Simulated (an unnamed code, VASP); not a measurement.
**N in VASP and in the unnamed code**

```
CELL_PARAMETERS angstrom
4.36711 0.00000 0.00000
-2.18355 3.78202 0.00000
0.00000 0.00000 6.97657
ATOMIC_POSITIONS crystal
N 0.33333 0.66667 0.32719
N 0.33333 0.66667 0.17281
N 0.66667 0.33333 0.82719
N 0.66667 0.33333 0.67281
```

Change from the starting cell: strain along c alone, the other axes held, atoms relaxed: -6.0 %.

Alike in both runs: task relaxation of the atoms; functional PBEsol; k mesh 6 × 6 × 4; occupations gaussian, width 0.02 eV; no spin polarisation.

|  | VASP | unnamed code |
| --- | --- | --- |
| version | VASP 6.6.1 | unnamed code |
| potentials or method | VASP PAW PBE potentials, release 64 (N) | scalar-relativistic, plane waves, PAW |
| plane-wave cutoff (eV) | 520 | 420 |
| valence electrons in the cell | 20 | 20 |

|  | VASP | unnamed code | unnamed code less VASP |
| --- | --- | --- | --- |
| gap on the k mesh at the Fermi level, each at its own relaxed structure (eV) | 7.02 | 7.20 | +0.185 |

VASP's potentials were made for PBE, not for PBEsol. The unnamed code's warnings: stress scf threshold loose.

Noted on VASP's run: the standard files for N, O and F lose accuracy on very short bonds.

Time and hardware:

|  | VASP | unnamed code |
| --- | --- | --- |
| wall time | not given | 6.5 s |
| run on | 1 core | 1 thread |
| processor | AMD EPYC 9R45 (Zen 5) | Arm Neoverse V1 |
| launch command | `mpirun -np 1 vasp_std > vasp.out` | `dft run input.yaml --threads 1 --pin off --max-ram 2560MiB --backend cpu --events-out ev --progress --plain --runs-dir out` |

Each time is that of a single run on a shared host, so it is rough. The unnamed code's time covers its whole relaxation, of 4 steps. The unnamed code was a development build.
